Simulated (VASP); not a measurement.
# Mg (P6/mmm) in VASP: notebook

Mg is run at these levels: PBE; tasks: relaxation of cell and atoms.

All numbers are computed with VASP 6.6.1; they aren't measurements. Logs are shortened: lines on timing, memory, paths and dates and some standing lists are left out, and cuts for length are marked.

**1. The cell of the first run**

The structure is hexagonal, space group P6/mmm (No. 191). The conventional cell has a = 5.299 Å, b = 5.299 Å, c = 4.997 Å, α = 90.00°, β = 90.00°, γ = 120.00°.

This isn't the form of Mg at room conditions, which is hcp.

**2. Relaxation of cell and atoms, PBE (atoms taken out)**

INCAR reads:

```
PREC     = Accurate       # precision mode
ENCUT    = 600            # plane-wave cutoff, eV
EDIFF    = 1E-7           # SCF threshold, eV
ISMEAR   = 0              # smearing method
SIGMA    = 0.02           # smearing width, eV
LREAL    = False          # projectors in reciprocal space
LASPH    = True           # aspherical terms in the spheres
NELM     = 120            # most SCF steps
ALGO     = Normal         # electronic algorithm
ISIF     = 3              # what is computed and relaxed
LWAVE    = False          # write WAVECAR
LCHARG   = False          # write CHGCAR
GGA      = PE             # functional
IBRION   = 2              # ionic algorithm
NSW      = 90             # ionic steps
EDIFFG   = -0.025         # ionic threshold
GGA_COMPAT= False        
NELMIN   = 4
```

KPOINTS reads:

```
Automatic mesh
0
Gamma
  6 6 6
```

POSCAR reads:

```
Mg
1.0
    5.2990472204      0.0000000000      0.0000000000
   -2.6495236102      4.5891095087      0.0000000000
    0.0000000000      0.0000000000      4.9966375793
Mg
1
Direct
    0.0000000000      0.0000000000      0.5000000000
```

Potentials or basis: VASP PAW PBE potentials, release 64 (Mg).

Run with:

```
> cat potpaw_PBE.64/Mg/POTCAR > POTCAR
> mpirun -np 1 vasp_std > vasp.out
```

OUTCAR:

```text
PREC = Accurate
   ENCUT = 600
   EDIFF = 1E-7
   ISMEAR = 0
   LREAL = False
   LASPH = True
   NELM = 120
   ISIF = 3
   GGA = PE
   IBRION = 2
   NSW = 90
   EDIFFG = -0.025
   NELMIN = 4

 ion  position               nearest neighbor table
   1  0.000  0.000  0.500-

  LATTYP: Found a hexagonal cell.
 ALAT       =     5.2990472204
 C/A-ratio  =     0.9429313179

  Lattice vectors:

 A1 = (   5.2990472204,   0.0000000000,   0.0000000000)
 A2 = (  -2.6495236102,   4.5891095087,   0.0000000000)
 A3 = (   0.0000000000,   0.0000000000,   4.9966375793)

Analysis of symmetry for initial positions (statically):
=====================================================================
 Subroutine PRICEL returns:
 Original cell was already a primitive cell.

 Routine SETGRP: Setting up the symmetry group for a
 hexagonal supercell.

 Subroutine GETGRP returns: Found 24 space group operations
 (whereof 24 operations were pure point group operations)
 out of a pool of 24 trial point group operations.

The static configuration has the point symmetry D_6h.

Analysis of symmetry for dynamics (positions and initial velocities):
=====================================================================
 Subroutine PRICEL returns:
 Original cell was already a primitive cell.

 Routine SETGRP: Setting up the symmetry group for a
 hexagonal supercell.

 Subroutine GETGRP returns: Found 24 space group operations
 (whereof 24 operations were pure point group operations)
 out of a pool of 24 trial point group operations.

The dynamic configuration has the point symmetry D_6h.

 Subroutine INISYM returns: Found 24 space group operations
 (whereof 24 operations are pure point group operations),
 and found     1 'primitive' translations

----------------------------------------------------------------------------------------

                                     Primitive cell

  volume of cell :     121.5078

  direct lattice vectors                    reciprocal lattice vectors
     5.299047220  0.000000000  0.000000000     0.188713170  0.108953600  0.000000000
    -2.649523610  4.589109509  0.000000000     0.000000000  0.217907199  0.000000000
     0.000000000  0.000000000  4.996637579     0.000000000  0.000000000  0.200134587

  length of vectors
     5.299047220  5.299047220  4.996637579     0.217907199  0.217907199  0.200134587

  position of ions in fractional coordinates (direct lattice)
     0.000000000  0.000000000  0.500000000

  ion indices of the primitive-cell ions
   primitive index   ion index
                 1           1

----------------------------------------------------------------------------------------

 KPOINTS: Automatic mesh

Automatic generation of k-mesh.
 Grid dimensions read from file:
 generate k-points for:    6    6    6

 Generating k-lattice:

  Cartesian coordinates                     Fractional coordinates (reciprocal lattice)
     0.031452195  0.018158933  0.000000000     0.166666667  0.000000000  0.000000000
     0.000000000  0.036317867  0.000000000     0.000000000  0.166666667  0.000000000
     0.000000000  0.000000000  0.033355765     0.000000000  0.000000000  0.166666667

  Length of vectors
     0.036317867  0.036317867  0.033355765

  Shift w.r.t. Gamma in fractional coordinates (k-lattice)
     0.000000000  0.000000000  0.000000000

 Subroutine IBZKPT returns following result:
 ===========================================

 Found     28 irreducible k-points:

 Following reciprocal coordinates:
            Coordinates               Weight
  0.000000  0.000000  0.000000      1.000000
  0.166667  0.000000  0.000000      6.000000
  0.333333  0.000000  0.000000      6.000000
  0.500000  0.000000  0.000000      3.000000
  0.166667  0.166667  0.000000      6.000000
  0.333333  0.166667  0.000000     12.000000
[... 16 lines left out ...]
  0.166667  0.000000  0.500000      6.000000
  0.333333  0.000000  0.500000      6.000000
 [... further k-points ...]
   k-points           NKPTS =     28   k-points in BZ     NKDIM =     28   number of bands    NBANDS=      5
   number of dos      NEDOS =    301   number of ions     NIONS =      1
   total plane-waves  NPLWV =  70560
   dimension x,y,z NGX =    42 NGY =   42 NGZ =   40
   dimension x,y,z NGXF=    84 NGYF=   84 NGZF=   80
   ions per type =               1
   NGX,Y,Z   is equivalent  to a cutoff of  13.18, 13.18, 13.31 a.u.
   NGXF,Y,Z  is equivalent  to a cutoff of  26.35, 26.35, 26.62 a.u.
 SYSTEM =  unknown system
   PREC   = accura    normal or accurate (medium, high low for compatibility)
   ISTART =      0    job   : 0-new  1-cont  2-samecut
   ICHARG =      2    charge: 1-file 2-atom 10-const
   ISPIN  =      1    spin polarized calculation?
   LNONCOLLINEAR =      F non collinear calculations
   LSORBIT =      F    spin-orbit coupling
   LASPH  =      T    aspherical Exc in radial PAW
   ENCUT  =  600.0 eV  44.10 Ry    6.64 a.u.  10.58 10.58  9.98*2*pi/ulx,y,z
   NELM   =    120;   NELMIN=  4; NELMDL= -5     # of ELM steps
   EDIFF  = 0.1E-06   stopping-criterion for ELM
   LREAL  =      F    real-space projection
   EDIFFG = -.3E-01   stopping-criterion for IOM
   NSW    =     90    number of steps for IOM
   IBRION =      2    ionic relax: 0-MD 1-quasi-New 2-CG
   NFREE  =      1    steps in history (QN), initial steepest desc. (CG)
   ISIF   =      3    stress and relaxation
   ISYM   =      2    0-nonsym 1-usesym 2-fastsym
   POTIM  = 0.5000    time-step for ionic-motion
   TEBEG  =    0.0;   TEEND  =   0.0 temperature during run
   PSTRESS=    0.0 pullay stress
   NELECT =       2.0000    total number of electrons
   NUPDOWN=      -1.0000    fix difference up-down
   EMIN   =  10.00;   EMAX   =-10.00  energy-range for DOS
   EFERMI =   0.00;   METHOD = LEGACY
   ISMEAR =     0;   SIGMA  =   0.02  broadening in eV -4-tet -1-fermi 0-gaus
   EFERMI_NEDOS =   21; number of points for ismear=-14 and -15
   IALGO  =     38    algorithm
   IMIX   =      4    mixing-type and parameters
     AMIX     =   0.40;   BMIX     =  1.00
     AMIX_MAG =   1.60;   BMIX_MAG =  1.00
  volume/ion in A,a.u.               =     121.51       819.97
  Fermi-wavevector in a.u.,A,eV,Ry     =   0.416438  0.786953  2.359528  0.173420
  Thomas-Fermi vector in A             =   1.376033
   LORBIT       =      0    0 simple, 1 ext, 2 COOP (PROOUT), +10 PAW based schemes
   GGA     = PE    functional components
   LHFCALC =     F    Hartree Fock is set to
   AEXX    =    0.0000 exact exchange contribution
   IVDW    =     0    specifies the selected vdW correction
   LEPSILON=     F    determine dielectric tensor
   LRPA    =     F    only Hartree local field effects (RPA)
 conjugate gradient relaxation of ions
 non-spin polarized calculation
 Gauss-broadening in eV      SIGMA  =   0.02
  energy-cutoff  :      600.00
  volume of cell :      121.51
 maximum number of plane-waves:      4089
   NGX = 21   NGY = 21   NGZ = 19

--------------------------------------- Ionic step        1  -------------------------------------------

 number of electron       2.0000000 magnetization

 Free energy of the ion-electron system (eV)
  ---------------------------------------------------
  ext. energy  EPLUGINS =         0.00000000
  ---------------------------------------------------
  free energy    TOTEN  =        -0.09463312 eV

  energy without entropy =       -0.09463312  energy(sigma->0) =       -0.09463312

------------------------ aborting loop because EDIFF is reached ----------------------------------------

  FORCE on cell =-STRESS in cart. coord.  units (eV):
  Direction    XX          YY          ZZ          XY          YZ          ZX
  --------------------------------------------------------------------------------------
  -------------------------------------------------------------------------------------
  Total       -0.2310210     -0.2310210     -0.2168911      0.0000000     -0.0000000      0.0000000
  in kB       -3.0461963     -3.0461963     -2.8598825      0.0000000     -0.0000000      0.0000000
  external PRESSURE =      -2.9840917 kB  Pullay stress =       0.0000000 kB
[... 86 lines left out ...]
  FREE ENERGIE OF THE ION-ELECTRON SYSTEM (eV)
  ---------------------------------------------------
  free  energy   TOTEN  =        -0.1299908098 eV

  energy  without entropy=       -0.1299908098  energy(sigma->0) =       -0.12999081

 E-fermi :  -0.3980     XC(G=0):  -6.1305

 val. band max:       -0.7679148827   @ k =   0.5000   0.0000   0.1667
 cond. band min:      -0.3950496388   @ k =   0.3333   0.1667   0.5000
 fundamental gap:      0.3728652439
 Fermi energy:        -0.3980255458

 k-point     1 :       0.0000    0.0000    0.0000
  band No.  band energies     occupation
      1      -4.6058      2.00000
      2       4.9124      0.00000
      3       5.5375      0.00000
      4       6.3439      0.00000
      5       6.3439      0.00000

 k-point     2 :       0.1667    0.0000    0.0000
  band No.  band energies     occupation
      1      -4.2659      2.00000
      2       3.7055      0.00000
      3       5.2122      0.00000
      4       5.3493      0.00000
      5       5.8998      0.00000
[... 169 lines left out ...]
 k-point    24 :       0.3333    0.0000    0.5000
  band No.  band energies     occupation
      1      -1.3963      2.00000
      2      -0.0162      0.00000
      3       2.6498      0.00000
      4       4.2702      0.00000
      5       5.8907      0.00000

 [... further k-points ...]

 E-fermi :   5.1642     XC(G=0):  -9.9181

 val. band max:        5.1034919627   @ k =   0.5000   0.0000   0.3333
 cond. band min:       5.1779291440   @ k =   0.3333   0.0000   0.5000
 fundamental gap:      0.0744371813
 Fermi energy:         5.1642482291

 k-point     1 :       0.0000    0.0000    0.0000
  band No.  band energies     occupation
      1      -3.6311      2.00000
      2      15.1144      0.00000
      3      17.6936      0.00000
      4      25.7493      0.00000
      5      25.7493      0.00000

 k-point     2 :       0.1667    0.0000    0.0000
  band No.  band energies     occupation
      1      -2.7934      2.00000
      2      14.6129      0.00000
      3      16.2631      0.00000
      4      18.2577      0.00000
      5      19.9482      0.00000
[... 169 lines left out ...]
 k-point    24 :       0.3333    0.0000    0.5000
  band No.  band energies     occupation
      1       4.5626      2.00000
      2       5.1779      0.33335
      3      13.6886      0.00000
      4      13.9290      0.00000
      5      23.4078      0.00000

 [... further k-points ...]

[... ionic steps 4 to 9 ...]

--------------------------------------- Ionic step       10  -------------------------------------------

 number of electron       2.0000000 magnetization

------------------------ aborting loop because EDIFF is reached ----------------------------------------

  FORCE on cell =-STRESS in cart. coord.  units (eV):
  Direction    XX          YY          ZZ          XY          YZ          ZX
  --------------------------------------------------------------------------------------
  -------------------------------------------------------------------------------------
  Total       -0.2564851     -0.2564851     -0.8669184      0.0000000     -0.0000000      0.0000000
  in kB      -14.0361351    -14.0361351    -47.4420698      0.0000000     -0.0000000      0.0000000
  external PRESSURE =     -25.1714467 kB  Pullay stress =       0.0000000 kB
[... 55 lines left out ...]
  energy  without entropy=       -1.3108634359  energy(sigma->0) =       -1.31096159

--------------------------------------- Ionic step       12  -------------------------------------------

 number of electron       2.0000000 magnetization

 Free energy of the ion-electron system (eV)
  ---------------------------------------------------
  ext. energy  EPLUGINS =         0.00000000
  ---------------------------------------------------
  free energy    TOTEN  =        -1.31109218 eV

  energy without entropy =       -1.31089577  energy(sigma->0) =       -1.31099397

 E-fermi :   2.1679     XC(G=0):  -8.1743

 val. band max:        2.1542436304   @ k =   0.5000   0.0000   0.3333
 cond. band min:       2.2235304924   @ k =   0.3333   0.3333   0.0000
 fundamental gap:      0.0692868619
 Fermi energy:         2.1679234482

 k-point     1 :       0.0000    0.0000    0.0000
  band No.  band energies     occupation
      1      -4.4079      2.00000
      2       9.9267      0.00000
      3      10.5072      0.00000
      4      15.5532      0.00000
      5      15.5532      0.00000

 k-point     2 :       0.1667    0.0000    0.0000
  band No.  band energies     occupation
      1      -3.8180      2.00000
      2       9.1297      0.00000
      3      10.7942      0.00000
      4      11.0032      0.00000
      5      12.5471      0.00000
[... 169 lines left out ...]
 k-point    24 :       0.3333    0.0000    0.5000
  band No.  band energies     occupation
      1       1.3852      2.00000
      2       2.0395      2.00000
      3       8.0698      0.00000
      4       8.7195      0.00000
      5      14.0568      0.00000

 [... further k-points ...]

------------------------ aborting loop because EDIFF is reached ----------------------------------------

  FORCE on cell =-STRESS in cart. coord.  units (eV):
  Direction    XX          YY          ZZ          XY          YZ          ZX
  --------------------------------------------------------------------------------------
  -------------------------------------------------------------------------------------
  Total       -0.0065372     -0.0065372      0.0061755     -0.0000000      0.0000000      0.0000000
  in kB       -0.4141731     -0.4141731      0.3912609     -0.0000000      0.0000000      0.0000000
  external PRESSURE =      -0.1456951 kB  Pullay stress =       0.0000000 kB
[... 16 lines left out ...]
  FREE ENERGIE OF THE ION-ELECTRON SYSTEM (eV)
  ---------------------------------------------------
  free  energy   TOTEN  =        -1.3110921822 eV

  energy  without entropy=       -1.3108957676  energy(sigma->0) =       -1.31099397

 reached required accuracy - stopping structural energy minimisation
```

Run time: 2.6 min. Hardware: 1 thread of Intel Xeon 8259CL, shared host; peak memory 0.3 GiB.

Results:

```
Free energy                           : -1.3111 eV
Relaxed volume                        : 25.29 Å³/atom
Relaxed cell                          : a = 3.074 Å, b = 3.074 Å, c = 3.091 Å, α = 90.00°, β = 90.00°, γ = 120.00°
Space group after relaxing (to 0.1 Å) : P6/mmm (No. 191)
Energy gained by relaxing             : 1216.5 meV/atom
Ionic steps                           : 12
Pressure after relaxing               : 0.0 GPa
Band gap on the k mesh                : zero (bands 1 and 2 overlap by 5.23 eV)
```

Stress tensor (GPa, compression positive):
```
-0.04  0.00  0.00
 0.00 -0.04  0.00
 0.00  0.00  0.04
```

The path:
| step | energy change (eV) | largest force (eV/Å) | pressure (GPa) | volume (Å³) |
| --- | --- | --- | --- | --- |
| 1 | 0.0000 | 0.0000 | -0.30 | 121.51 |
| 2 | -0.0077 | 0.0000 | -0.33 | 117.57 |
| 3 | -0.0354 | 0.0000 | -0.46 | 106.27 |
| 4 | -0.1155 | 0.0000 | -0.84 | 85.89 |
| 5 | -0.5222 | 0.0000 | -3.59 | 53.29 |
| 6 | -0.3259 | 0.0000 | 41.27 | 14.97 |
| 7 | -0.8361 | 0.0000 | -4.47 | 41.34 |
| 8 | -1.2109 | 0.0000 | -0.92 | 25.97 |
| 9 | -1.2113 | 0.0000 | 1.05 | 24.33 |
| 10 | -1.1608 | 0.0000 | -2.52 | 29.28 |
| 11 | -1.2164 | 0.0000 | -0.10 | 25.37 |
| 12 | -1.2165 | 0.0000 | -0.01 | 25.29 |

Final structure:
```yaml
crystal:
  lattice:
    - [3.07364, 0.00000, 0.00000]
    - [-1.53682, 2.66185, 0.00000]
    - [0.00000, 0.00000, 3.09087]
  atoms:
    - { symbol: Mg, position: [0.00000, 0.00000, 0.50000] }
```

Caveat: the cell differs from its parent crystal (atoms taken out); the volume moved by over 15 % at a fixed basis, so the end points are rough.

**3. Relaxation of cell and atoms, PBE**

INCAR reads:

```
SYSTEM = Mg
PREC     = Accurate       ! precision mode
ENCUT    = 600            ! plane-wave cutoff, eV
EDIFF    = 1E-7           ! SCF threshold, eV
ISMEAR   = 0              ! smearing method
SIGMA    = 0.02           ! smearing width, eV
LREAL    = .False.        ! projectors in reciprocal space
LASPH    = .True.         ! aspherical terms in the spheres
NELM     = 120            ! most SCF steps
ALGO     = Normal         ! electronic algorithm
ISIF     = 3              ! what is computed and relaxed
LWAVE    = .False.        ! write WAVECAR
LCHARG   = .False.        ! write CHGCAR
GGA      = PE             ! functional
IBRION   = 2              ! ionic algorithm
NSW      = 90             ! ionic steps
EDIFFG   = -0.025         ! ionic threshold
GGA_COMPAT= .False.      
NELMIN   = 4
```

KPOINTS reads:

```
Automatic mesh
0
Gamma
  6 6 6
  0 0 0
```

POSCAR is that of step 2.

Potentials or basis: VASP PAW PBE potentials, release 64 (Mg).

Run with:

```
> cat potpaw_PBE.64/Mg/POTCAR > POTCAR
> mpirun -np 1 vasp_std > vasp.out
```

Run time: 2.7 min. Hardware: 1 thread of Intel Xeon 8259CL, shared host; peak memory 0.3 GiB.

The run converged. Its results:

| Quantity | Value |
| --- | --- |
| Free energy | -1.3111 eV |
| Relaxed volume | 25.29 Å³/atom |
| Relaxed cell | a = 3.074 Å, b = 3.074 Å, c = 3.091 Å, α = 90.00°, β = 90.00°, γ = 120.00° |
| Space group after relaxing (to 0.1 Å) | P6/mmm (No. 191) |
| Energy gained by relaxing | 1216.5 meV/atom |
| Ionic steps | 12 |
| Pressure after relaxing | 0.0 GPa |
| Band gap on the k mesh | zero (bands 1 and 2 overlap by 5.23 eV) |

Stress tensor (GPa, compression positive):
```
-0.04  0.00  0.00
 0.00 -0.04  0.00
 0.00  0.00  0.04
```

The path:
```
step  energy change (eV)  largest force (eV/Å)  pressure (GPa)  volume (Å³)
   1              0.0000                0.0000           -0.30       121.51
   2             -0.0077                0.0000           -0.33       117.57
   3             -0.0354                0.0000           -0.46       106.27
   4             -0.1155                0.0000           -0.84        85.89
   5             -0.5222                0.0000           -3.59        53.29
   6             -0.3259                0.0000           41.27        14.97
   7             -0.8361                0.0000           -4.47        41.34
   8             -1.2109                0.0000           -0.92        25.97
   9             -1.2113                0.0000            1.05        24.33
  10             -1.1608                0.0000           -2.52        29.28
  11             -1.2164                0.0000           -0.10        25.37
  12             -1.2165                0.0000           -0.01        25.29
```

Final structure:
```
Mg
1.0
     3.07364    0.00000    0.00000
    -1.53682    2.66185    0.00000
     0.00000    0.00000    3.09087
Mg
1
Direct
  0.00000 0.00000 0.50000
```

Levels at points of the mesh, in eV from the Fermi level:
| k point | band 1 | band 2 | band 3 | band 4 | band 5 |
| --- | --- | --- | --- | --- | --- |
| (0.00, 0.00, 0.00) | -6.58 | 7.76 | 8.34 | 13.39 | 13.39 |
| (0.50, 0.00, 0.00) | -1.57 | -1.18 | 8.12 | 8.45 | 14.36 |
| (0.00, 0.00, 0.50) | -3.07 | -2.33 | 14.46 | 14.46 | 15.96 |
| (0.50, 0.00, 0.50) | 1.34 | 2.33 | 2.85 | 2.99 | 11.48 |

Caveat: the volume moved by over 15 % at a fixed basis, so the end points are rough.

The gap in the log of VASP goes by the Fermi energy; the results here count the filled bands.